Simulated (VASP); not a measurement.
# PbW2 (R-3m) in VASP: single point with PBE

Aim: the single point of PbW2 with PBE.

Everything below comes from runs of VASP 6.6.1. Logs are shortened: lines on timing, memory, paths and dates and some standing lists are left out, and cuts for length are marked.

## (1) The cell of the first run

The structure is trigonal, space group R-3m (No. 166). Conventional cell: a = 4.918 Å, b = 4.918 Å, c = 8.988 Å, α = 90.00°, β = 90.00°, γ = 120.00°. Within 4.2 Å of Pb (site symmetry -3m) lie 14 W at 2.85 to 3.92 Å and 6 Pb at 4.13 Å. W (site symmetry 3m) has 4 W at 2.42 to 2.90 Å and 4 Pb at 2.85 to 3.29 Å within 3.3 Å.

The cell was generated, and may not be a known phase.

## (2) Single point, PBE

Contents of INCAR:

```
SYSTEM = PbW2
  ALGO = Normal
  EDIFF = 1E-6
  ENCUT = 500
  GGA = PE
  GGA_COMPAT = .False.
  ISIF = 2
  ISMEAR = 0
  LASPH = .True.
  LCHARG = .False.
  LREAL = .False.
  LWAVE = .False.
  NBANDS = 28
  NELM = 120
  PREC = Accurate
  SIGMA = 0.2
```

Contents of KPOINTS:

```
k-points
0
Gamma
  5 5 5
  0 0 0
```

Contents of POSCAR:

```
PbW2
1.0
    2.4591968996      1.4198179920      2.9960698806
   -2.4591968996      1.4198179920      2.9960698806
    0.0000000000     -2.8396359839      2.9960698806
Pb W
1 2
Direct
    0.0000000000      0.0000000000      0.0000000000
    0.6343618575      0.6343618575      0.6343618575
    0.3656381425      0.3656381425      0.3656381425
```

Potentials or basis: VASP PAW PBE potentials, release 64 (Pb_d, W_sv).

Started as:

```bash
$ cat potpaw_PBE.64/Pb_d/POTCAR potpaw_PBE.64/W_sv/POTCAR > POTCAR
$ mpirun -np 1 vasp_std > vasp.out
```

OUTCAR:

```text
SYSTEM = PbW2
   EDIFF = 1E-6
   ENCUT = 500
   GGA = PE
   ISIF = 2
   ISMEAR = 0
   LASPH = .True.
   LREAL = .False.
   NELM = 120
   PREC = Accurate

 ion  position               nearest neighbor table
   1  0.000  0.000  0.000-   2 2.85   3 2.85   2 2.85   2 2.85   3 2.85   3 2.85   3 3.29   2 3.29

   2  0.634  0.634  0.634-   3 2.42   1 2.85   1 2.85   1 2.85   3 2.90   3 2.90   3 2.90   1 3.29

   3  0.366  0.366  0.366-   2 2.42   1 2.85   1 2.85   1 2.85   2 2.90   2 2.90   2 2.90   1 3.29

  LATTYP: Found a trigonal (rhomboedric) cell.
 ALAT       =     4.1279495214
 COS(alpha) =     0.2901806322

  Lattice vectors:

 A1 = (   2.4591968996,   1.4198179920,   2.9960698806)
 A2 = (  -2.4591968996,   1.4198179920,   2.9960698806)
 A3 = (   0.0000000000,  -2.8396359839,   2.9960698806)

Analysis of symmetry for initial positions (statically):
=====================================================================
 Subroutine PRICEL returns:
 Original cell was already a primitive cell.

 Routine SETGRP: Setting up the symmetry group for a
 trigonal (rhombohedral) supercell.

 Subroutine GETGRP returns: Found 12 space group operations
 (whereof 12 operations were pure point group operations)
 out of a pool of 12 trial point group operations.

The static configuration has the point symmetry D_3d.

Analysis of symmetry for dynamics (positions and initial velocities):
=====================================================================
 Subroutine PRICEL returns:
 Original cell was already a primitive cell.

 Routine SETGRP: Setting up the symmetry group for a
 trigonal (rhombohedral) supercell.

 Subroutine GETGRP returns: Found 12 space group operations
 (whereof 12 operations were pure point group operations)
 out of a pool of 12 trial point group operations.

The dynamic configuration has the point symmetry D_3d.

 Subroutine INISYM returns: Found 12 space group operations
 (whereof 12 operations are pure point group operations),
 and found     1 'primitive' translations

----------------------------------------------------------------------------------------

                                     Primitive cell

  volume of cell :      62.7667

  direct lattice vectors                    reciprocal lattice vectors
     2.459196900  1.419817992  2.996069881     0.203318409  0.117385938  0.111256862
    -2.459196900  1.419817992  2.996069881    -0.203318409  0.117385938  0.111256862
     0.000000000 -2.839635984  2.996069881     0.000000000 -0.234771876  0.111256862

  length of vectors
     4.127949521  4.127949521  4.127949521     0.259799775  0.259799775  0.259799775

  position of ions in fractional coordinates (direct lattice)
     0.000000000  0.000000000  0.000000000
     0.634361857  0.634361857  0.634361857
     0.365638143  0.365638143  0.365638143

  ion indices of the primitive-cell ions
   primitive index   ion index
                 1           1
                 2           2
                 3           3

----------------------------------------------------------------------------------------

 KPOINTS: k-points

Automatic generation of k-mesh.
 Grid dimensions read from file:
 generate k-points for:    5    5    5

 Generating k-lattice:

  Cartesian coordinates                     Fractional coordinates (reciprocal lattice)
     0.040663682  0.023477188  0.022251372     0.200000000  0.000000000  0.000000000
    -0.040663682  0.023477188  0.022251372     0.000000000  0.200000000  0.000000000
     0.000000000 -0.046954375  0.022251372     0.000000000  0.000000000  0.200000000

  Length of vectors
     0.051959955  0.051959955  0.051959955

  Shift w.r.t. Gamma in fractional coordinates (k-lattice)
     0.000000000  0.000000000  0.000000000

 Subroutine IBZKPT returns following result:
 ===========================================

 Found     19 irreducible k-points:

 Following reciprocal coordinates:
            Coordinates               Weight
  0.000000  0.000000  0.000000      1.000000
  0.200000  0.000000 -0.000000      6.000000
  0.400000  0.000000  0.000000      6.000000
  0.200000  0.200000 -0.000000      6.000000
  0.400000  0.200000 -0.000000     12.000000
 -0.400000  0.200000  0.000000     12.000000
[... 11 lines left out ...]
  0.400000  0.400000  0.400000      2.000000
 -0.400000  0.400000  0.400000      6.000000
   k-points           NKPTS =     19   k-points in BZ     NKDIM =     19   number of bands    NBANDS=     28
   number of dos      NEDOS =    301   number of ions     NIONS =      3
   total plane-waves  NPLWV =  27000
   dimension x,y,z NGX =    30 NGY =   30 NGZ =   30
   dimension x,y,z NGXF=    60 NGYF=   60 NGZF=   60
   ions per type =               1   2
   NGX,Y,Z   is equivalent  to a cutoff of  12.08, 12.08, 12.08 a.u.
   NGXF,Y,Z  is equivalent  to a cutoff of  24.16, 24.16, 24.16 a.u.
 SYSTEM =  PbW2
   PREC   = accura    normal or accurate (medium, high low for compatibility)
   ISTART =      0    job   : 0-new  1-cont  2-samecut
   ICHARG =      2    charge: 1-file 2-atom 10-const
   ISPIN  =      1    spin polarized calculation?
   LNONCOLLINEAR =      F non collinear calculations
   LSORBIT =      F    spin-orbit coupling
   LASPH  =      T    aspherical Exc in radial PAW
   ENCUT  =  500.0 eV  36.75 Ry    6.06 a.u.   7.53  7.53  7.53*2*pi/ulx,y,z
   NELM   =    120;   NELMIN=  2; NELMDL= -5     # of ELM steps
   EDIFF  = 0.1E-05   stopping-criterion for ELM
   LREAL  =      F    real-space projection
[... 7 lines left out ...]
   TEBEG  =    0.0;   TEEND  =   0.0 temperature during run
   PSTRESS=    0.0 pullay stress
   NELECT =      42.0000    total number of electrons
   NUPDOWN=      -1.0000    fix difference up-down
   EMIN   =  10.00;   EMAX   =-10.00  energy-range for DOS
   EFERMI =   0.00;   METHOD = LEGACY
   ISMEAR =     0;   SIGMA  =   0.20  broadening in eV -4-tet -1-fermi 0-gaus
   EFERMI_NEDOS =   21; number of points for ismear=-14 and -15
   IALGO  =     38    algorithm
   IMIX   =      4    mixing-type and parameters
     AMIX     =   0.40;   BMIX     =  1.00
     AMIX_MAG =   1.60;   BMIX_MAG =  1.00
  volume/ion in A,a.u.               =      20.92       141.19
  Fermi-wavevector in a.u.,A,eV,Ry     =   1.431907  2.705912 27.896817  2.050358
  Thomas-Fermi vector in A             =   2.551593
   LORBIT       =      0    0 simple, 1 ext, 2 COOP (PROOUT), +10 PAW based schemes
   GGA     = PE    functional components
   LHFCALC =     F    Hartree Fock is set to
   AEXX    =    0.0000 exact exchange contribution
   IVDW    =     0    specifies the selected vdW correction
   LEPSILON=     F    determine dielectric tensor
   LRPA    =     F    only Hartree local field effects (RPA)
 non-spin polarized calculation
 Gauss-broadening in eV      SIGMA  =   0.20
  energy-cutoff  :      500.00
  volume of cell :       62.77
 maximum number of plane-waves:      1619
 NGX is ok and might be reduce to    30

 number of electron      42.0000005 magnetization

 Free energy of the ion-electron system (eV)
  ---------------------------------------------------
  ext. energy  EPLUGINS =         0.00000000
  ---------------------------------------------------
  free energy    TOTEN  =       -26.06180561 eV

  energy without entropy =      -26.03841900  energy(sigma->0) =      -26.05011230

 E-fermi :   8.7763     XC(G=0): -11.9499

 val. band max:        8.7398797886   @ k =  -0.4000   0.2000   0.2000
 cond. band min:       8.8408482854   @ k =   0.4000   0.2000   0.2000
 fundamental gap:      0.1009684968
 Fermi energy:         8.7763438247

 k-point     1 :       0.0000    0.0000    0.0000
  band No.  band energies     occupation
      1     -64.6973      2.00000
      2     -64.5281      2.00000
      3     -29.4661      2.00000
      4     -28.9454      2.00000
      5     -28.9454      2.00000
      6     -28.7686      2.00000
[... 20 lines left out ...]
     27      16.6314      0.00000
     28      16.6314      0.00000

 k-point     2 :       0.2000    0.0000   -0.0000
  band No.  band energies     occupation
      1     -64.6926      2.00000
      2     -64.5328      2.00000
      3     -29.4732      2.00000
      4     -28.9779      2.00000
      5     -28.9549      2.00000
      6     -28.7580      2.00000
[... 20 lines left out ...]
     27      13.7849      0.00000
     28      14.9933      0.00000

 k-point     3 :       0.4000    0.0000    0.0000
  band No.  band energies     occupation
      1     -64.6844      2.00000
      2     -64.5410      2.00000
      3     -29.4838      2.00000
      4     -29.0222      2.00000
      5     -28.9684      2.00000
      6     -28.7428      2.00000
[... 20 lines left out ...]
     27      13.6666      0.00000
     28      14.2133      0.00000

 k-point     4 :       0.2000    0.2000   -0.0000
  band No.  band energies     occupation
      1     -64.6886      2.00000
      2     -64.5368      2.00000
      3     -29.4788      2.00000
      4     -29.0317      2.00000
      5     -28.9294      2.00000
      6     -28.7865      2.00000
[... 20 lines left out ...]
     27      13.9535      0.00000
     28      14.1724      0.00000

 k-point     5 :       0.4000    0.2000   -0.0000
  band No.  band energies     occupation
      1     -64.6802      2.00000
      2     -64.5452      2.00000
      3     -29.4898      2.00000
      4     -29.0743      2.00000
      5     -28.9221      2.00000
      6     -28.7946      2.00000
[... 20 lines left out ...]
     27      12.9790      0.00000
     28      14.0538      0.00000

 k-point     6 :      -0.4000    0.2000    0.0000
  band No.  band energies     occupation
      1     -64.6794      2.00000
      2     -64.5461      2.00000
      3     -29.4916      2.00000
      4     -29.0703      2.00000
      5     -28.9197      2.00000
      6     -28.7970      2.00000
[... 308 lines left out ...]
      5     -28.9201      2.00000
      6     -28.7984      2.00000
[... 20 lines left out ...]
     27      12.6175      0.00000
     28      14.8207      0.00000

 k-point    17 :      -0.4000   -0.4000    0.2000
  band No.  band energies     occupation
      1     -64.6663      2.00000
      2     -64.5590      2.00000
      3     -29.5081      2.00000
      4     -29.1135      2.00000
      5     -28.9733      2.00000
      6     -28.7473      2.00000
[... 20 lines left out ...]
     27      12.1127      0.00000
     28      13.5362      0.00000

 k-point    18 :       0.4000    0.4000    0.4000
  band No.  band energies     occupation
      1     -64.6600      2.00000
      2     -64.5654      2.00000
      3     -29.5133      2.00000
      4     -29.0910      2.00000
      5     -29.0910      2.00000
      6     -28.6272      2.00000
[... 20 lines left out ...]
     27      14.1368      0.00000
     28      14.1368      0.00000

 k-point    19 :      -0.4000    0.4000    0.4000
  band No.  band energies     occupation
      1     -64.6584      2.00000
      2     -64.5669      2.00000
      3     -29.5159      2.00000
      4     -29.0977      2.00000
      5     -29.0728      2.00000
      6     -28.6471      2.00000
[... 20 lines left out ...]
     27      12.7602      0.00000
     28      13.1932      0.00000

------------------------ aborting loop because EDIFF is reached ----------------------------------------

  FORCE on cell =-STRESS in cart. coord.  units (eV):
  Direction    XX          YY          ZZ          XY          YZ          ZX
  --------------------------------------------------------------------------------------
  -------------------------------------------------------------------------------------
  Total        0.1445568      0.1445568      0.2671523      0.0000000      0.0000000      0.0000000
  in kB        3.6899442      3.6899442      6.8193091      0.0000000      0.0000000      0.0000000
  external PRESSURE =       4.7330659 kB  Pullay stress =       0.0000000 kB

 VOLUME and BASIS-vectors are now :
 -----------------------------------------------------------------------------
  energy-cutoff  :      500.00
  volume of cell :       62.77
      direct lattice vectors                 reciprocal lattice vectors
     2.459196900  1.419817992  2.996069881     0.203318409  0.117385938  0.111256862
    -2.459196900  1.419817992  2.996069881    -0.203318409  0.117385938  0.111256862
     0.000000000 -2.839635984  2.996069881     0.000000000 -0.234771876  0.111256862

 POSITION                                       TOTAL-FORCE (eV/Angst)
 -----------------------------------------------------------------------------------
      0.00000      0.00000      0.00000         0.000000     -0.000000     -0.000000
      0.00000      0.00000      5.70178         0.000000      0.000000      0.099694
      0.00000      0.00000      3.28643         0.000000     -0.000000     -0.099694
 -----------------------------------------------------------------------------------
    total drift:                                0.000000     -0.000000      0.000000

  FREE ENERGIE OF THE ION-ELECTRON SYSTEM (eV)
  ---------------------------------------------------
  free  energy   TOTEN  =       -26.0618056084 eV

  energy  without entropy=      -26.0384189977  energy(sigma->0) =      -26.05011230
```

It took 33 s on 1 thread of Intel Xeon (Emerald Rapids), shared host; peak memory 0.18 GiB.

Results:

```
Free energy            : -26.0618 eV
Pressure               : 0.5 GPa
Largest force          : 0.100 eV/Å
Band gap on the k mesh : zero (bands 21 and 22 overlap by 0.39 eV)
```

Forces on the atoms (eV/Å):
```
Pb   0.000  0.000  0.000
W    0.000  0.000  0.100
W    0.000  0.000 -0.100
```

Stress tensor (GPa, compression positive):
```
0.37 0.00 0.00
0.00 0.37 0.00
0.00 0.00 0.68
```

Levels at points of the mesh, in eV from the Fermi level:
| k point | band 19 | band 20 | band 21 | band 22 | band 23 | band 24 |
| --- | --- | --- | --- | --- | --- | --- |
| (0.00, 0.00, 0.00) | -2.06 | -1.23 | -1.23 | 1.19 | 1.42 | 2.96 |

Caveat: spin-orbit coupling is left out, which moves the levels of the heavy elements.

The gap in the log of VASP goes by the Fermi energy; the results here count the filled bands.